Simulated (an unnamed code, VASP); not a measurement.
## ZnO in VASP and in the unnamed code

INCAR

```
SYSTEM = ZnO
PREC     = Accurate       ! precision mode
ENCUT    = 1340           ! plane-wave cutoff, eV
EDIFF    = 1E-6           ! SCF threshold, eV
ISMEAR   = 0              ! smearing method
SIGMA    = 0.05           ! smearing width, eV
LREAL    = .False.        ! projectors in reciprocal space
LASPH    = .True.         ! aspherical terms in the spheres
NELM     = 120            ! most SCF steps
ALGO     = Normal         ! electronic algorithm
ISIF     = 2              ! what is computed and relaxed
LWAVE    = .False.        ! write WAVECAR
LCHARG   = .False.        ! write CHGCAR
GGA      = PE             ! functional
NBANDS   = 26             ! bands
GGA_COMPAT= .False.
```

Contents of KPOINTS:

```
regular mesh
0
Gamma
  12 12 6
  0 0 0
```

Contents of POSCAR:

```
ZnO
1.0
    3.1482963083      0.0000000000      0.0000000000
   -1.5741481541      2.7265045816      0.0000000000
    0.0000000000      0.0000000000      5.2931304626
Zn O
2 2
Direct
    0.3333333333      0.6666666667      0.0015026881
    0.6666666667      0.3333333333      0.5015026881
    0.3333333333      0.6666666667      0.3805973119
    0.6666666667      0.3333333333      0.8805973119
```

Input for the unnamed code:

```yaml
crystal:
  lattice:
    - [3.1482963083, 0.0, 0.0]
    - [-1.5741481541, 2.7265045816, 0.0]
    - [0.0, 0.0, 5.2931304626]
  atoms:
    - { symbol: Zn, position: [0.3333333333, 0.6666666667, 0.0015026881] }
    - { symbol: Zn, position: [0.6666666667, 0.3333333333, 0.5015026881] }
    - { symbol: O, position: [0.3333333333, 0.6666666667, 0.3805973119] }
    - { symbol: O, position: [0.6666666667, 0.3333333333, 0.8805973119] }
basis:
  ecutwfc: 420
kpoints:
  mp_grid: { grid: [12, 12, 6] }
hamiltonian:
  xc: pbe
scf:
  occupations: { method: gaussian, width: 0.05 }
output:
  forces: true
  stress: true
  eigenvalues: true
```

Change from the starting cell: strain -0.040 along x and y, +0.000 along z, atoms carried along.

Alike in both runs: task single point; functional PBE; k mesh 12 × 12 × 6; occupations gaussian, width 0.05 eV; no spin polarisation.

|  | VASP | unnamed code |
| --- | --- | --- |
| version | VASP 6.6.1 | unnamed code |
| potentials or method | VASP PAW PBE potentials, release 64 (Zn, O_h) | scalar-relativistic, plane waves, PAW |
| plane-wave cutoff (eV) | 1340 | 420 |
| valence electrons in the cell | 36 | 36 |

The unnamed code gave:

| Item | Value |
| --- | --- |
| gap on the k mesh at the Fermi level (eV) | 0.79 |
| least direct gap on the mesh (eV) | 0.79 |
| pressure (GPa) | 13.0 |
| traceless stress, the component that is largest in VASP (GPa) | -7.07 |
| rms of the force components (eV/Å) | 0.245 |

Q: Estimate VASP's values.

A: gap on the k mesh at the Fermi level (eV): 0.77; least direct gap on the mesh (eV): 0.77; pressure (GPa): 14.2; traceless stress, the component that is largest in VASP (GPa): -7.34; rms of the force components (eV/Å): 0.261.

Atom by atom the forces differ by 0.016 eV/Å (rms over components).

Cost of the runs:

|  | VASP | unnamed code |
| --- | --- | --- |
| wall time | not given | 4.2 s |
| run on | 1 core | 2 threads |
| processor | Intel Xeon 6975P-C (Granite Rapids) | Arm Neoverse V1 |
| launch command | `mpirun -np 1 vasp_std > vasp.out` | `dft run input.yaml --threads 2 --pin off --max-ram 5120MiB --backend cpu --events-out ev --progress --plain --runs-dir out` |

Each run was timed once on a host shared with other jobs, which can slow it. A run may also have computed things that aren't shown. The unnamed code was a development build. These times show the scale of the cost.
